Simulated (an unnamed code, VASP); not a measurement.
**Ge: VASP beside the unnamed code**

```
Ge
1.0
    -2.53587    2.53587    1.35549
     2.53587   -2.53587    1.35549
     2.53587    2.53587   -1.35549
Ge
2
Direct
  0.25000 0.75000 0.50000
  0.50000 0.50000 0.00000
```

Change from the starting cell: strain -0.015 along x and y, -0.030 along z, atoms carried along.

Alike in both runs: task single point; functional r2SCAN; k mesh 20 × 20 × 20; occupations gaussian, width 0.15 eV; no spin polarisation.

|  | VASP | unnamed code |
| --- | --- | --- |
| version | VASP 6.6.1 | unnamed code |
| potentials or method | VASP PAW PBE potentials, release 64 (Ge_d) | scalar-relativistic, plane waves, PAW |
| plane-wave cutoff (eV) | 520 | 500 |
| valence electrons in the cell | 28 | 28 |

|  | VASP | unnamed code | unnamed code less VASP |
| --- | --- | --- | --- |
| gap on the k mesh at the Fermi level (eV) | none | none | - |
| pressure (GPa) | 6.0 | 6.2 | +0.22 |
| traceless stress, the component that is largest in VASP (GPa) | 1.74 | 1.76 | +0.016 |

VASP's potentials were made for PBE, not for r2SCAN. A gap of «none» marks a metal or a gap that the smearing closes. With one functional, cell and mesh, what is left measures potentials, basis and numerics.

Cost of the runs:

- unnamed code: 50 s of wall time on 1 thread of an Arm Neoverse V1, started by `dft run input.yaml --threads 1 --pin off --max-ram 2560MiB --backend cpu --events-out ev --progress --plain --runs-dir out`.

Each run was timed once on a host shared with other jobs, which can slow it. A run may also have computed things that aren't shown. The unnamed code was a development build. These times show the scale of the cost.
